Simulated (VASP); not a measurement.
# MgCd2SO2 (P-3m1) in VASP: notebook

MgCd2SO2 is run at these levels: PBE; tasks: relaxation of cell and atoms.

All numbers are computed with VASP 6.6.1; they aren't measurements. Logs are shortened: lines on timing, memory, paths and dates and some standing lists are left out, and cuts for length are marked.

## 1. The cell of the first run

It takes space group P-3m1 (No. 164, trigonal). The conventional cell has a = 4.238 Å, b = 4.238 Å, c = 6.704 Å, α = 90.00°, β = 90.00°, γ = 120.00°. Within 2.6 Å of Mg (site symmetry -3m) lie 2 O at 1.92 Å. Cd (site symmetry 3m) has 3 O at 2.46 Å and 3 S at 2.95 Å and 3 Mg at 2.98 Å within 3.2 Å. Within 1.9 Å of S (site symmetry -3m) lie 2 O at 1.43 Å. Within 2.0 Å of O (site symmetry 3m) lie 1 S at 1.43 Å and 1 Mg at 1.92 Å.

The cell was generated, and may not be a known phase.

## 2. Relaxation of cell and atoms, PBE

INCAR

```
SYSTEM = MgCd2SO2
PREC = Accurate ; ENCUT = 600
EDIFF = 1E-6 ; ISMEAR = 0
SIGMA = 0.1 ; LREAL = .FALSE.
LASPH = .TRUE. ; NELM = 60
ALGO = Normal ; ISIF = 3
LWAVE = .FALSE. ; LCHARG = .FALSE.
GGA = PE ; IBRION = 2
NSW = 90 ; EDIFFG = -0.04
```

KPOINTS

```
Automatic mesh
0
G
  6 6 4
  0 0 0
```

POSCAR

```
MgCd2SO2
1.0
    4.2381826000      0.0000000000      0.0000000000
   -2.1190913000      3.6703738000      0.0000000000
    0.0000000000      0.0000000000      6.7044040700
Mg Cd S O
1 2 1 2
Direct
    0.0000000000      0.0000000000      0.0000000000
    0.3333333300      0.6666666700      0.7461689400
    0.6666666700      0.3333333300      0.2538310600
    0.0000000000      0.0000000000      0.5000000000
    0.0000000000      0.0000000000      0.7128890200
    0.0000000000      0.0000000000      0.2871109800
```

Potentials or basis: VASP PAW PBE potentials, release 64 (Mg, Cd, S, O).

The run is started by

```
> cat potpaw_PBE.64/Mg/POTCAR potpaw_PBE.64/Cd/POTCAR potpaw_PBE.64/S/POTCAR potpaw_PBE.64/O/POTCAR > POTCAR
> mpirun -np 1 vasp_std > vasp.out
```

OUTCAR:

```text
SYSTEM = MgCd2SO2
   PREC = Accurate
   ENCUT = 600
   EDIFF = 1E-6
   ISMEAR = 0
   LREAL = .FALSE.
   LASPH = .TRUE.
   NELM = 60
   ISIF = 3
   GGA = PE
   IBRION = 2
   NSW = 90
   EDIFFG = -0.04

 ion  position               nearest neighbor table
   1  0.000  0.000  0.000-   5 1.92   6 1.92   2 2.98   3 2.98   3 2.98   2 2.98   3 2.98   2 2.98

   2  0.333  0.667  0.746-   5 2.46   5 2.46   5 2.46   4 2.95   4 2.95   4 2.95   1 2.98   1 2.98
                             1 2.98
   3  0.667  0.333  0.254-   6 2.46   6 2.46   6 2.46   4 2.95   4 2.95   4 2.95   1 2.98   1 2.98
                             1 2.98
   4  0.000  0.000  0.500-   5 1.43   6 1.43   2 2.95   3 2.95   3 2.95   2 2.95   3 2.95   2 2.95

   5  0.000  0.000  0.713-   4 1.43   1 1.92   2 2.46   2 2.46   2 2.46
   6  0.000  0.000  0.287-   4 1.43   1 1.92   3 2.46   3 2.46   3 2.46

  LATTYP: Found a hexagonal cell.
 ALAT       =     4.2381826000
 C/A-ratio  =     1.5819054304

  Lattice vectors:

 A1 = (   4.2381826000,   0.0000000000,   0.0000000000)
 A2 = (  -2.1190913000,   3.6703738000,   0.0000000000)
 A3 = (   0.0000000000,   0.0000000000,   6.7044040700)

Analysis of symmetry for initial positions (statically):
=====================================================================
 Subroutine PRICEL returns:
 Original cell was already a primitive cell.

 Routine SETGRP: Setting up the symmetry group for a
 hexagonal supercell.

 Subroutine GETGRP returns: Found 12 space group operations
 (whereof 12 operations were pure point group operations)
 out of a pool of 24 trial point group operations.

The static configuration has the point symmetry D_3d.

Analysis of symmetry for dynamics (positions and initial velocities):
=====================================================================
 Subroutine PRICEL returns:
 Original cell was already a primitive cell.

 Routine SETGRP: Setting up the symmetry group for a
 hexagonal supercell.

 Subroutine GETGRP returns: Found 12 space group operations
 (whereof 12 operations were pure point group operations)
 out of a pool of 24 trial point group operations.

The dynamic configuration has the point symmetry D_3d.

 Subroutine INISYM returns: Found 12 space group operations
 (whereof 12 operations are pure point group operations),
 and found     1 'primitive' translations

----------------------------------------------------------------------------------------

                                     Primitive cell

  volume of cell :     104.2918

  direct lattice vectors                    reciprocal lattice vectors
     4.238182600  0.000000000  0.000000000     0.235950192  0.136225907  0.000000000
    -2.119091300  3.670373800  0.000000000     0.000000000  0.272451814  0.000000000
     0.000000000  0.000000000  6.704404070     0.000000000  0.000000000  0.149155688

  length of vectors
     4.238182600  4.238182602  6.704404070     0.272451814  0.272451814  0.149155688

  position of ions in fractional coordinates (direct lattice)
     0.000000000  0.000000000  0.000000000
     0.333333330  0.666666670  0.746168940
     0.666666670  0.333333330  0.253831060
     0.000000000  0.000000000  0.500000000
     0.000000000  0.000000000  0.712889020
     0.000000000  0.000000000  0.287110980

  ion indices of the primitive-cell ions
   primitive index   ion index
                 1           1
                 2           2
                 3           3
                 4           4
                 5           5
                 6           6

----------------------------------------------------------------------------------------

 KPOINTS: Automatic mesh

Automatic generation of k-mesh.
 Grid dimensions read from file:
 generate k-points for:    6    6    4

 Generating k-lattice:

  Cartesian coordinates                     Fractional coordinates (reciprocal lattice)
     0.039325032  0.022704318  0.000000000     0.166666667 -0.000000000  0.000000000
     0.000000000  0.045408636  0.000000000     0.000000000  0.166666667  0.000000000
     0.000000000  0.000000000  0.037288922     0.000000000  0.000000000  0.250000000

  Length of vectors
     0.045408636  0.045408636  0.037288922

  Shift w.r.t. Gamma in fractional coordinates (k-lattice)
     0.000000000  0.000000000  0.000000000

 Subroutine IBZKPT returns following result:
 ===========================================

 Found     24 irreducible k-points:

 Following reciprocal coordinates:
            Coordinates               Weight
  0.000000  0.000000  0.000000      1.000000
  0.166667 -0.000000  0.000000      6.000000
  0.333333 -0.000000  0.000000      6.000000
  0.500000 -0.000000  0.000000      3.000000
  0.166667  0.166667  0.000000      6.000000
  0.333333  0.166667  0.000000     12.000000
[... 16 lines left out ...]
  0.333333  0.166667  0.500000     12.000000
  0.333333  0.333333  0.500000      2.000000
   k-points           NKPTS =     24   k-points in BZ     NKDIM =     24   number of bands    NBANDS=     26
   number of dos      NEDOS =    301   number of ions     NIONS =      6
   total plane-waves  NPLWV =  69984
   dimension x,y,z NGX =    36 NGY =   36 NGZ =   54
   dimension x,y,z NGXF=    72 NGYF=   72 NGZF=  108
   ions per type =               1   2   1   2
   NGX,Y,Z   is equivalent  to a cutoff of  14.12, 14.12, 13.39 a.u.
   NGXF,Y,Z  is equivalent  to a cutoff of  28.24, 28.24, 26.78 a.u.
 SYSTEM =  MgCd2SO2
   PREC   = accura    normal or accurate (medium, high low for compatibility)
   ISTART =      0    job   : 0-new  1-cont  2-samecut
   ICHARG =      2    charge: 1-file 2-atom 10-const
   ISPIN  =      1    spin polarized calculation?
   LNONCOLLINEAR =      F non collinear calculations
   LSORBIT =      F    spin-orbit coupling
   LASPH  =      T    aspherical Exc in radial PAW
   ENCUT  =  600.0 eV  44.10 Ry    6.64 a.u.   8.46  8.46 13.39*2*pi/ulx,y,z
   NELM   =     60;   NELMIN=  2; NELMDL= -5     # of ELM steps
   EDIFF  = 0.1E-05   stopping-criterion for ELM
   LREAL  =      F    real-space projection
   EDIFFG = -.4E-01   stopping-criterion for IOM
   NSW    =     90    number of steps for IOM
   IBRION =      2    ionic relax: 0-MD 1-quasi-New 2-CG
   NFREE  =      1    steps in history (QN), initial steepest desc. (CG)
   ISIF   =      3    stress and relaxation
   ISYM   =      2    0-nonsym 1-usesym 2-fastsym
   POTIM  = 0.5000    time-step for ionic-motion
   TEBEG  =    0.0;   TEEND  =   0.0 temperature during run
   PSTRESS=    0.0 pullay stress
   NELECT =      44.0000    total number of electrons
   NUPDOWN=      -1.0000    fix difference up-down
   EMIN   =  10.00;   EMAX   =-10.00  energy-range for DOS
   EFERMI =   0.00;   METHOD = LEGACY
   ISMEAR =     0;   SIGMA  =   0.10  broadening in eV -4-tet -1-fermi 0-gaus
   EFERMI_NEDOS =   21; number of points for ismear=-14 and -15
   IALGO  =     38    algorithm
   IMIX   =      4    mixing-type and parameters
     AMIX     =   0.40;   BMIX     =  1.00
     AMIX_MAG =   1.60;   BMIX_MAG =  1.00
  volume/ion in A,a.u.               =      17.38       117.30
  Fermi-wavevector in a.u.,A,eV,Ry     =   1.227842  2.320284 20.512075  1.507595
  Thomas-Fermi vector in A             =   2.362790
   LORBIT       =      0    0 simple, 1 ext, 2 COOP (PROOUT), +10 PAW based schemes
   GGA     = PE    functional components
   LHFCALC =     F    Hartree Fock is set to
   AEXX    =    0.0000 exact exchange contribution
   IVDW    =     0    specifies the selected vdW correction
   LEPSILON=     F    determine dielectric tensor
   LRPA    =     F    only Hartree local field effects (RPA)
 conjugate gradient relaxation of ions
 non-spin polarized calculation
 Gauss-broadening in eV      SIGMA  =   0.10
  energy-cutoff  :      600.00
  volume of cell :      104.29
 maximum number of plane-waves:      3519
 NGX is ok and might be reduce to    36

--------------------------------------- Ionic step        1  -------------------------------------------

 number of electron      43.9999998 magnetization

 Free energy of the ion-electron system (eV)
  ---------------------------------------------------
  ext. energy  EPLUGINS =         0.00000000
  ---------------------------------------------------
  free energy    TOTEN  =       -14.17890156 eV

  energy without entropy =      -14.14872024  energy(sigma->0) =      -14.16381090

------------------------ aborting loop because EDIFF is reached ----------------------------------------

  FORCE on cell =-STRESS in cart. coord.  units (eV):
  Direction    XX          YY          ZZ          XY          YZ          ZX
  --------------------------------------------------------------------------------------
  -------------------------------------------------------------------------------------
  Total        6.9643783      6.9643783     36.3168444      0.0000000     -0.0000000      0.0000000
  in kB      106.9899035    106.9899036    557.9156533      0.0000000     -0.0000000      0.0000000
  external PRESSURE =     257.2984868 kB  Pullay stress =       0.0000000 kB
[... 101 lines left out ...]
  FREE ENERGIE OF THE ION-ELECTRON SYSTEM (eV)
  ---------------------------------------------------
  free  energy   TOTEN  =       -19.4777518825 eV

  energy  without entropy=      -19.4662331050  energy(sigma->0) =      -19.47199249

[... ionic steps 4 to 28 ...]

--------------------------------------- Ionic step       29  -------------------------------------------

 number of electron      44.0000019 magnetization

------------------------ aborting loop because EDIFF is reached ----------------------------------------

  FORCE on cell =-STRESS in cart. coord.  units (eV):
  Direction    XX          YY          ZZ          XY          YZ          ZX
  --------------------------------------------------------------------------------------
  -------------------------------------------------------------------------------------
  Total       -0.0888214     -0.0888214     -0.8069205      0.0000000     -0.0000000      0.0000000
  in kB       -1.3290367     -1.3290367    -12.0739709      0.0000000     -0.0000000      0.0000000
  external PRESSURE =      -4.9106815 kB  Pullay stress =       0.0000000 kB
[... 65 lines left out ...]
  energy  without entropy=      -21.9624460663  energy(sigma->0) =      -21.96771701

--------------------------------------- Ionic step       31  -------------------------------------------

 number of electron      44.0000019 magnetization

 Free energy of the ion-electron system (eV)
  ---------------------------------------------------
  ext. energy  EPLUGINS =         0.00000000
  ---------------------------------------------------
  free energy    TOTEN  =       -21.97448109 eV

  energy without entropy =      -21.96390031  energy(sigma->0) =      -21.96919070

 E-fermi :   2.2248     XC(G=0):  -9.7412

 val. band max:        2.1665256231   @ k =   0.1667  -0.0000   0.5000
 cond. band min:       2.2699751716   @ k =   0.1667  -0.0000   0.2500
 fundamental gap:      0.1034495486
 Fermi energy:         2.2248265760

 k-point     1 :       0.0000    0.0000    0.0000
  band No.  band energies     occupation
      1     -15.2808      2.00000
      2     -15.1437      2.00000
      3     -10.3532      2.00000
      4      -5.6035      2.00000
      5      -5.5860      2.00000
      6      -5.5444      2.00000
[... 718 lines left out ...]
  FREE ENERGIE OF THE ION-ELECTRON SYSTEM (eV)
  ---------------------------------------------------
  free  energy   TOTEN  =       -21.9744810937 eV

  energy  without entropy=      -21.9639003111  energy(sigma->0) =      -21.96919070

 reached required accuracy - stopping structural energy minimisation
```

Run time: 58 min. Hardware: 1 thread of Intel Xeon 8259CL, shared host; peak memory 0.34 GiB.

Results:

```yaml
Free_energy: -21.9745 eV
Relaxed_volume: 17.78 Å³/atom
Relaxed_cell: a = 3.594 Å, b = 3.594 Å, c = 9.539 Å, α = 90.00°, β = 90.00°, γ = 120.00°
Space_group_after_relaxing_to_0.1_Å: P-3m1 (No. 164)
Energy_gained_by_relaxing: 1299.3 meV/atom
Ionic_steps: 31
Pressure_after_relaxing: 0.0 GPa
Largest_force_after_relaxing: 0.023 eV/Å
Band_gap_on_the_k_mesh: zero (bands 22 and 23 overlap by 0.20 eV)
```

Forces in eV/Å, atoms in the order of the input:
```
Mg   0.000  0.000  0.000
Cd   0.000  0.000  0.012
Cd   0.000  0.000 -0.012
S    0.000  0.000  0.000
O    0.000  0.000  0.023
O    0.000  0.000 -0.023
```

Step by step:
```tsv
step	energy change (eV)	largest force (eV/Å)	pressure (GPa)	volume (Å³)
1	0.0000	10.5838	25.73	104.29
2	-4.4856	1.1603	-6.68	150.26
3	-5.2989	0.7439	-3.32	130.27
4	-5.3005	0.7476	-3.15	129.72
5	-5.6608	0.7156	-2.46	123.36
6	-5.9295	0.7564	0.10	114.82
7	-5.9514	0.8360	2.04	110.97
8	-6.1058	0.8897	0.39	113.26
9	-6.5566	1.7998	-4.64	120.06
10	-6.0020	1.6252	-12.41	133.30
11	-6.7587	2.0020	-6.34	122.49
12	-6.7840	2.0765	-7.35	123.98
13	-6.8070	2.0797	-7.48	124.08
14	-6.8666	2.0571	-7.90	124.37
15	-6.9223	1.8587	-8.68	124.92
16	-7.0064	1.7988	-8.23	123.84
17	-7.2272	1.5849	-6.67	120.65
18	-7.5006	0.8813	-2.69	114.42
19	-7.0286	2.2344	10.26	102.62
20	-7.5300	0.8178	-1.08	112.37
21	-7.5324	0.8841	-0.43	111.60
22	-7.5609	0.8533	-0.39	111.23
23	-7.6361	0.7568	-0.25	110.11
24	-7.7332	0.6017	0.09	107.85
25	-7.7110	0.5459	1.26	103.23
26	-7.7605	0.4855	0.50	105.89
27	-7.7804	0.3132	0.11	106.31
28	-7.7937	0.0970	-0.44	107.00
29	-7.7938	0.1187	-0.49	107.08
30	-7.7941	0.0668	0.50	106.37
31	-7.7956	0.0234	0.00	106.71
```

Final structure:
```yaml
crystal:
  lattice:
    - [3.59404, 0.00000, 0.00000]
    - [-1.79702, 3.11253, 0.00000]
    - [0.00000, 0.00000, 9.53899]
  atoms:
    - { symbol: Mg, position: [0.00000, 0.00000, 0.00000] }
    - { symbol: Cd, position: [0.33333, 0.66667, 0.68596] }
    - { symbol: Cd, position: [0.66667, 0.33333, 0.31404] }
    - { symbol: S, position: [0.00000, 0.00000, 0.50000] }
    - { symbol: O, position: [0.00000, 0.00000, 0.80748] }
    - { symbol: O, position: [0.00000, 0.00000, 0.19252] }
```

Caveat: semilocal functionals underestimate gaps, and a narrow one can read as zero; a cell axis changed by over 15 % at a fixed basis, so the end point is rough.

## 3. Relaxation of cell and atoms, PBE

This run uses another cell than the first one, of 17.85 Å³/atom.

INCAR

```
SYSTEM = MgCd2SO2
  PREC = Accurate
  ENCUT = 600
  EDIFF = 1E-6
  ISMEAR = 0
  SIGMA = 0.1
  LREAL = .FALSE.
  LASPH = .TRUE.
  NELM = 60
  ALGO = Normal
  ISIF = 3
  LWAVE = .FALSE.
  LCHARG = .FALSE.
  GGA = PE
  IBRION = 2
  NSW = 100
  EDIFFG = -0.01
```

KPOINTS

```
Automatic mesh
0
G
  12 12 4
  0 0 0
```

POSCAR

```
MgCd2SO2
1.0
    3.5562874964      0.0000000000      0.0000000000
   -1.7781437482      3.0798353150      0.0000000000
    0.0000000000      0.0000000000      9.7804764713
Mg Cd S O
1 2 1 2
Direct
    0.0000000000      0.0000000000      0.0000000000
    0.3333333333      0.6666666667      0.6897903039
    0.6666666667      0.3333333333      0.3102096961
    0.0000000000      0.0000000000      0.5000000000
    0.0000000000      0.0000000000      0.8105901254
    0.0000000000      0.0000000000      0.1894098746
```

Potentials or basis: VASP PAW PBE potentials, release 64 (Mg, Cd, S, O).

The run is started by

```
> cat potpaw_PBE.64/Mg/POTCAR potpaw_PBE.64/Cd/POTCAR potpaw_PBE.64/S/POTCAR potpaw_PBE.64/O/POTCAR > POTCAR
> mpirun -np 1 vasp_std > vasp.out
```

Wall time 24 min (1 thread of Intel Xeon 8259CL, shared host); peak memory 0.44 GiB.

It converged, with:

```yaml
Free_energy: -22.2484 eV
Relaxed_volume: 17.92 Å³/atom
Relaxed_cell: a = 3.564 Å, b = 3.564 Å, c = 9.777 Å, α = 90.00°, β = 90.00°, γ = 120.00°
Space_group_after_relaxing_to_0.1_Å: P-3m1 (No. 164)
Energy_gained_by_relaxing: 0.4 meV/atom
Ionic_steps: 7
Pressure_after_relaxing: 0.0 GPa
Largest_force_after_relaxing: 0.006 eV/Å
Band_gap_on_the_k_mesh: zero (bands 22 and 23 overlap by 0.21 eV)
```

Forces on the atoms (eV/Å):
```
Mg   0.000  0.000  0.000
Cd   0.000  0.000  0.003
Cd   0.000  0.000 -0.003
S    0.000  0.000  0.000
O    0.000  0.000 -0.006
O    0.000  0.000  0.006
```

Step by step:
| step | energy change (eV) | largest force (eV/Å) | pressure (GPa) | volume (Å³) |
| --- | --- | --- | --- | --- |
| 1 | 0.0000 | 0.1148 | 0.19 | 107.12 |
| 2 | -0.0017 | 0.0603 | 0.10 | 107.46 |
| 3 | -0.0018 | 0.0522 | 0.07 | 107.53 |
| 4 | -0.0021 | 0.0281 | -0.12 | 107.73 |
| 5 | -0.0021 | 0.0271 | -0.13 | 107.74 |
| 6 | -0.0024 | 0.0102 | -0.04 | 107.61 |
| 7 | -0.0024 | 0.0064 | 0.04 | 107.52 |

Final structure:
```xyz
6
Lattice="3.5636 0.0000 0.0000 -1.7818 3.0862 0.0000 0.0000 0.0000 9.7766" Properties=species:S:1:pos:R:3 pbc="T T T"
Mg    0.0000    0.0000    0.0000
Cd    0.0000    2.0574    6.7285
Cd    1.7818    1.0287    3.0481
S     0.0000    0.0000    4.8883
O     0.0000    0.0000    7.9285
O     3.5636    0.0000    1.8481
```

Levels at points of the mesh, in eV from the Fermi level:
| k point | band 20 | band 21 | band 22 | band 23 | band 24 | band 25 |
| --- | --- | --- | --- | --- | --- | --- |
| (0.00, 0.00, 0.00) | -1.70 | -1.52 | 0.22 | 0.22 | 2.07 | 2.13 |
| (0.50, 0.00, 0.00) | -2.13 | -0.88 | -0.43 | 1.86 | 2.00 | 2.57 |
| (0.00, 0.00, 0.50) | -1.70 | -0.37 | 0.22 | 0.22 | 0.61 | 3.67 |
| (0.50, 0.00, 0.50) | -2.18 | -1.19 | -0.42 | 1.27 | 2.63 | 2.85 |

Caveat: semilocal functionals underestimate gaps, and a narrow one can read as zero.

The gap in the log of VASP goes by the Fermi energy; the results here count the filled bands.